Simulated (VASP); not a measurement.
NaH20BrO10: single point with LDA

The system is NaH20BrO10.

```xyz
32
Lattice="7.6472 0.0000 0.0000 0.0000 7.6472 0.0000 0.0000 0.0000 7.6472" Properties=species:S:1:pos:R:3 pbc="T T T"
O     2.9912    5.7807   -0.3713
O     2.2080    0.6570    3.7394
O     2.2956    4.6091    1.5791
O     7.4519    4.5851    5.8098
O     0.4623   -1.0758    3.0946
O     7.5492    1.3693    5.1372
O     7.1450    2.7304   -0.2770
O     0.9833    3.1546    3.8918
O     2.9405    3.5439    5.7015
O     3.2700    8.5058    8.4139
H     3.7928    6.2835   -0.3707
H     2.7251    5.0380   -1.0082
H     1.8347    1.4843    4.1601
H     2.9812    0.3740    4.2457
H     2.4098    5.2473    0.8674
H     1.9109    5.2781    2.1716
H     7.3106    4.2522    6.6925
H     7.6139    5.6000    5.9160
H     0.6286   -0.3645    3.7594
H    -0.4843   -1.4112    3.3047
H     6.8039    0.7666    5.2167
H     7.3923    2.0585    4.5572
H     7.3551    2.1549   -1.0806
H     6.4146    2.1215   -0.0224
H     0.7892    3.6083    3.0679
H     0.5410    3.7308    4.4505
H     2.3104    3.4694    4.8685
H     3.7164    4.1067    5.6109
H     4.2933    8.0317    8.2956
H     3.1319    8.4474    9.3878
Na    2.3804    2.6751    8.0749
Br    6.1579    7.0534    7.7077
```

| Item | Value |
| --- | --- |
| Program | VASP 6.6.1 |
| Task | single point |
| Functional | LDA |
| Potentials or basis | VASP PAW LDA potentials, release 64 (O, H, Na_pv, Br) |
| Cutoff | 520 eV |
| k mesh | 1 × 1 × 1 |
| Occupations | fermi-dirac, width 0.05 eV |
| Spin | no spin polarisation |
| Dipole correction | no |
| Further INCAR settings | LREAL = Auto; ALGO = Normal; EDIFF = 1e-06; NBANDS = 69 |

```json
{"Pressure": "0.7 GPa", "Largest force": "5.603 eV/Å", "Band gap on the k mesh": "3.07 eV"}
```

Forces in eV/Å, atoms in the order of the input:
```
O   -2.830 -1.133 -0.621
O   -0.088  0.786 -0.317
O   -0.939 -1.514  2.249
O    1.043  3.330 -2.240
O   -2.175 -1.208  0.652
O    1.034 -2.946  2.926
O   -0.085 -1.086  0.003
O    2.086 -2.197 -2.164
O   -1.717 -0.638 -0.120
O    3.293 -1.579  0.236
H    1.998  0.538 -0.598
H    0.981  0.956  0.163
H    0.284 -0.600 -0.316
H    0.213 -0.017  0.430
H    1.058  1.017 -2.402
H   -0.676  0.033  1.247
H   -0.571 -1.132  1.691
H   -0.469 -1.952 -0.132
H    0.574  0.081 -0.235
H    1.787  0.599 -0.657
H   -0.779 -0.568  0.285
H   -0.716  2.717 -2.798
H    0.689  0.460 -0.303
H   -0.207  0.163  0.954
H    0.584  0.223 -1.724
H   -2.361  3.037  4.074
H    1.265  0.448  0.916
H    0.588  0.127 -0.785
H   -2.389  1.178  0.005
H   -0.268 -0.292  0.201
Na  -0.528  0.762 -0.414
Br  -0.679  0.408 -0.206
```

Stress tensor (GPa, compression positive):
```
-1.41  0.34 -1.30
 0.34  0.86 -2.23
-1.30 -2.23  2.72
```

Levels at points of the mesh, in eV from the valence-band top:
| k point | band 45 | band 46 | band 47 | band 48 | band 49 | band 50 |
| --- | --- | --- | --- | --- | --- | --- |
| (0.00, 0.00, 0.00) | -0.37 | -0.12 | 0.00 | 3.07 | 5.35 | 5.59 |

Run time: 30 s on 1 thread of Intel Xeon 8481C, on a shared host, peak memory 0.37 GiB.

Caveat: the k points lie up to 0.82 Å⁻¹ apart; the atoms stand as in a frame of molecular dynamics.
